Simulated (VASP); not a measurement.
Here is a VASP 6.6.1 calculation.

INCAR

```
SYSTEM = Be3Cd
ALGO = Normal
EDIFF = 1E-6
ENCUT = 600
GGA = PE
GGA_COMPAT = .False.
ISIF = 2
ISMEAR = 0
LASPH = .True.
LCHARG = .True.
LELF = .True.
LREAL = .False.
LVHAR = .True.
LWAVE = .False.
NBANDS = 17
NELM = 120
PREC = Accurate
SIGMA = 0.1
```

The input KPOINTS:

```
k-points
0
Gamma
  14 14 14
  0 0 0
```

File POSCAR:

```
Be3Cd
1.0
    0.0000000000      2.8520691123      2.8520691123
    2.8520691123      0.0000000000      2.8520691123
    2.8520691123      2.8520691123      0.0000000000
Be Cd
3 1
Direct
    0.2500000000      0.2500000000      0.2500000000
    0.7500000000      0.7500000000      0.7500000000
    0.5000000000      0.5000000000      0.5000000000
    0.0000000000      0.0000000000      0.0000000000
```

Potentials or basis: VASP PAW PBE potentials, release 64 (Be, Cd).

The run is started by

```sh
$ cat potpaw_PBE.64/Be/POTCAR potpaw_PBE.64/Cd/POTCAR > POTCAR
$ mpirun -np 1 vasp_std > vasp.out
```

Q: What does it give for the pressure?

A: 0.3 GPa.

Q: Predict the band gap on the k mesh.

A: Zero (bands 9 and 10 overlap by 1.22 eV).

Run time: the PBE single point behind this (4 atoms in its input) needed 45 s on one MPI rank of Intel Xeon 8481C. The host was shared, so the time is rough.
